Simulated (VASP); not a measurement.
# PbS (P1) in VASP: further runs

The runs below take PbS through single point, with PBEsol.

All numbers are computed with VASP 6.6.1; they aren't measurements. Logs are shortened: lines on timing, memory, paths and dates and some standing lists are left out, and cuts for length are marked.

**1. The cell of the first run**

The typed cell holds 4 atoms: a = 4.195 Å, b = 4.189 Å, c = 6.116 Å, α = 90.34°, β = 88.97°, γ = 91.12°.

**2. Single point, PBEsol, collinear spin, zero start**

File INCAR:

```
PREC = Accurate ; ENCUT = 520
EDIFF = 1E-6 ; ISMEAR = -1
SIGMA = 0.0422 ; LREAL = F
LASPH = T ; NELM = 150
ALGO = Normal ; ISIF = 2
LWAVE = F ; LCHARG = F
ISPIN = 2 ; MAGMOM = 0 0 0 0
LORBIT = 11 ; GGA = PS
NBANDS = 32 ; NELECT = 41.0
```

File KPOINTS:

```
Automatic mesh
0
Gamma
  4 4 3
  0.5 0.5 0
```

File POSCAR:

```
PbS
1.0
   -2.9951150000      0.0382680000      2.9374630000
    2.9904920000     -0.0125490000      2.9328400000
   -0.0508170000      6.1159310000      0.0257180000
Pb S
2 2
Direct
    0.0075380000      0.9946980000      0.9843610000
    0.5094560000      0.5068860000      0.5072360000
    0.0104190000      0.0086720000      0.5055980000
    0.4932380000      0.4984540000      0.9835310000
```

Potentials or basis: VASP PAW PBE potentials, release 64 (Pb_d, S).

Started as:

```
$ cat potpaw_PBE.64/Pb_d/POTCAR potpaw_PBE.64/S/POTCAR > POTCAR
$ mpirun -np 1 vasp_std > vasp.out
```

OUTCAR:

```text
PREC = Accurate
   ENCUT = 520
   EDIFF = 1E-6
   ISMEAR = -1
   LREAL = F
   LASPH = T
   NELM = 150
   ISIF = 2
   ISPIN = 2
   LORBIT = 11
   GGA = PS
   NELECT = 41.0

 ion  position               nearest neighbor table
   1  0.008  0.995  0.984-   4 2.90   3 2.93   4 2.94   4 2.97   4 3.05   3 3.19   2 4.12   2 4.13

   2  0.509  0.507  0.507-   4 2.91   3 2.93   3 2.94   3 2.99   3 3.00   4 3.20   1 4.12   1 4.13

   3  0.010  0.009  0.506-   2 2.93   1 2.93   2 2.94   2 2.99   2 3.00   1 3.19
   4  0.493  0.498  0.984-   1 2.90   2 2.91   1 2.94   1 2.97   1 3.05   2 3.20

  LATTYP: Found a triclinic cell.
 ALAT       =     5.8703611602
 B/A-ratio  =     0.7146645036
 C/A-ratio  =     1.2592572871
 COS(alpha) =     0.0038549477
 COS(beta)  =     0.4035219811
 COS(gamma) =     0.7007682655

  Lattice vectors:

 A1 = (   0.0046230000,  -0.0257190000,  -5.8703030000)
 A2 = (   2.9951150000,  -0.0382680000,  -2.9374630000)
 A3 = (  -2.9396750000,  -6.1033820000,  -2.9585580000)

Analysis of symmetry for initial positions (statically):
=====================================================================
 Subroutine PRICEL returns:
 Original cell was already a primitive cell.

 Routine SETGRP: Setting up the symmetry group for a
 triclinic supercell.

 Subroutine GETGRP returns: Found  1 space group operations
 (whereof  1 operations were pure point group operations)
 out of a pool of  2 trial point group operations.

The static configuration has the point symmetry C_1 .

Analysis of symmetry for dynamics (positions and initial velocities):
=====================================================================
 Subroutine PRICEL returns:
 Original cell was already a primitive cell.

 Routine SETGRP: Setting up the symmetry group for a
 triclinic supercell.

 Subroutine GETGRP returns: Found  1 space group operations
 (whereof  1 operations were pure point group operations)
 out of a pool of  2 trial point group operations.

The dynamic configuration has the point symmetry C_1 .

Analysis of structural, dynamic, and magnetic symmetry:
=====================================================================
 Subroutine PRICEL returns:
 Original cell was already a primitive cell.

 Routine SETGRP: Setting up the symmetry group for a
 triclinic supercell.

 Subroutine GETGRP returns: Found  1 space group operations
[... 130 lines left out ...]
   LORBIT       =     11    0 simple, 1 ext, 2 COOP (PROOUT), +10 PAW based schemes
   GGA     = PS    functional components
   LHFCALC =     F    Hartree Fock is set to
   AEXX    =    0.0000 exact exchange contribution
   IVDW    =     0    specifies the selected vdW correction
   LEPSILON=     F    determine dielectric tensor
   LRPA    =     F    only Hartree local field effects (RPA)
 spin polarized calculation
  energy-cutoff  :      520.00
  volume of cell :      107.44
 maximum number of plane-waves:      2906
   NGX = 15   NGY = 15   NGZ = 23

 number of electron      41.0000006 magnetization       0.0000026

 number of electron      41.0000006 magnetization      -0.0000009

 Free energy of the ion-electron system (eV)
  ---------------------------------------------------
  ext. energy  EPLUGINS =         0.00000000
  ---------------------------------------------------
  free energy    TOTEN  =       -12.35019162 eV

  energy without entropy =      -12.33121748  energy(sigma->0) =      -12.34070455

 E-fermi :   6.5716     XC(G=0):  -9.9676

 val. band max:        6.5691570162   @ k =   0.3750   0.1250   0.3333
 cond. band min:       6.5810753257   @ k =   0.1250   0.3750   0.3333
 fundamental gap:      0.0119183095
 Fermi energy:         6.5716380565

 spin component 1

 k-point     1 :       0.1250    0.1250    0.0000
  band No.  band energies     occupation
      1     -11.4771      1.00000
      2     -11.3629      1.00000
      3     -11.3623      1.00000
      4     -11.3580      1.00000
      5     -11.3566      1.00000
      6     -11.3405      1.00000
[... 829 lines left out ...]
     31      14.7043      0.00000
     32      15.6415      0.00000
 Fermi energy:         6.5716380565

 spin component 2

 k-point     1 :       0.1250    0.1250    0.0000
  band No.  band energies     occupation
      1     -11.4771      1.00000
      2     -11.3629      1.00000
      3     -11.3623      1.00000
      4     -11.3580      1.00000
      5     -11.3566      1.00000
      6     -11.3405      1.00000
[... 829 lines left out ...]
     31      14.7043      0.00000
     32      15.6418      0.00000

------------------------ aborting loop because EDIFF is reached ----------------------------------------

  FORCE on cell =-STRESS in cart. coord.  units (eV):
  Direction    XX          YY          ZZ          XY          YZ          ZX
  --------------------------------------------------------------------------------------
  -------------------------------------------------------------------------------------
  Total       10.1090347      8.1830675     11.4110740     -0.1994615      0.0448401     -0.0324818
  in kB      150.7501839    122.0293492    170.1667417     -2.9744532      0.6686738     -0.4843817
  external PRESSURE =     147.6487583 kB  Pullay stress =       0.0000000 kB

 VOLUME and BASIS-vectors are now :
 -----------------------------------------------------------------------------
  energy-cutoff  :      520.00
  volume of cell :      107.44
      direct lattice vectors                 reciprocal lattice vectors
    -2.995115000  0.038268000  2.937463000    -0.166953813 -0.002103029  0.170226692
     2.990492000 -0.012549000  2.932840000     0.167204811  0.000672424  0.170477690
    -0.050817000  6.115931000  0.025718000     0.001387727  0.163521942 -0.000715330

 POSITION                                       TOTAL-FORCE (eV/Angst)
 -----------------------------------------------------------------------------------
      2.90204      6.00809      2.96475         0.088660      0.137689     -0.044032
     -0.03582      3.11536      2.99617        -0.013292     -0.161087      0.004599
     -0.03097      3.09249      0.06904         0.007272     -0.053924      0.004587
     -0.03666      6.02783      2.93605        -0.082640      0.077323      0.034846
 -----------------------------------------------------------------------------------
    total drift:                                0.000141     -0.000082     -0.000186

  FREE ENERGIE OF THE ION-ELECTRON SYSTEM (eV)
  ---------------------------------------------------
  free  energy   TOTEN  =       -12.3501916163 eV

  energy  without entropy=      -12.3312174839  energy(sigma->0) =      -12.34070455

 total charge

# of ion       s       p       d       tot
------------------------------------------
    1        1.465   0.642   9.841  11.947
    2        1.465   0.642   9.841  11.947
    3        1.377   2.319   0.000   3.696
    4        1.378   2.320   0.000   3.697
--------------------------------------------------
tot          5.684   5.923  19.681  31.288

 magnetization (x)

# of ion       s       p       d       tot
------------------------------------------
    1       -0.000   0.000  -0.000   0.000
    2        0.000   0.000   0.000   0.000
    3        0.000   0.000   0.000   0.000
    4        0.000   0.000   0.000   0.000
--------------------------------------------------
tot          0.000   0.000   0.000   0.000
```

OSZICAR:

```text
N       E                     dE             d eps       ncg     rms          rms(c)
DAV:   1     0.439773089306E+03    0.43977E+03   -0.18436E+04  3072   0.135E+03
DAV:   2     0.352049521232E+02   -0.40457E+03   -0.38596E+03  3192   0.388E+02
DAV:   3    -0.109387114994E+02   -0.46144E+02   -0.44773E+02  3936   0.144E+02
DAV:   4    -0.131224138743E+02   -0.21837E+01   -0.21758E+01  3680   0.324E+01
DAV:   5    -0.132264997551E+02   -0.10409E+00   -0.10407E+00  4640   0.723E+00    0.103E+01
DAV:   6    -0.123457174326E+02    0.88078E+00   -0.23972E+00  4640   0.763E+00    0.655E+00
DAV:   7    -0.123553006135E+02   -0.95832E-02   -0.34521E-01  3768   0.214E+00    0.235E+00
DAV:   8    -0.123505749363E+02    0.47257E-02   -0.23554E-02  4264   0.997E-01    0.543E-01
DAV:   9    -0.123501214563E+02    0.45348E-03   -0.29573E-03  4568   0.324E-01    0.162E-01
DAV:  10    -0.123501626852E+02   -0.41229E-04   -0.28414E-04  3696   0.746E-02    0.796E-02
DAV:  11    -0.123501905897E+02   -0.27905E-04   -0.36682E-05  4360   0.540E-02    0.391E-02
DAV:  12    -0.123501918662E+02   -0.12765E-05   -0.98920E-06  3320   0.190E-02    0.911E-03
DAV:  13    -0.123501916163E+02    0.24996E-06   -0.85572E-07  2392   0.939E-03
   1 F= -.12350192E+02 E0= -.12340705E+02  d E =-.189741E-01  mag=     0.0000
```

It took 1.9 min on 1 thread of Intel Xeon Platinum 8488C (Sapphire Rapids), shared host; peak memory 0.31 GiB.

Results:

```yaml
Free_energy: -12.3502 eV
Largest_force: 0.170 eV/Å
Net_moment: 0.00 μB per cell
Valence_electrons_inside_the_program's_atomic_spheres: Pb 11.95; S 3.70
```

Forces in eV/Å, atoms in the order of the input:
```
Pb   0.089  0.138 -0.044
Pb  -0.013 -0.161  0.005
S    0.007 -0.054  0.005
S   -0.083  0.077  0.035
```

Caveat: the k points lie up to 0.38 Å⁻¹ apart; the cell carries a net charge on a neutralising background, which shifts energy and pressure; the cell is charged against a uniform background, so pressure and absolute levels hang on convention; no moment was typed at the start, so none could form; the PAW data sets were made with another functional, which shifts forces and pressure a little; spin-orbit coupling is left out, which moves the levels of the heavy elements.

(Continued in part 2 of 2.)
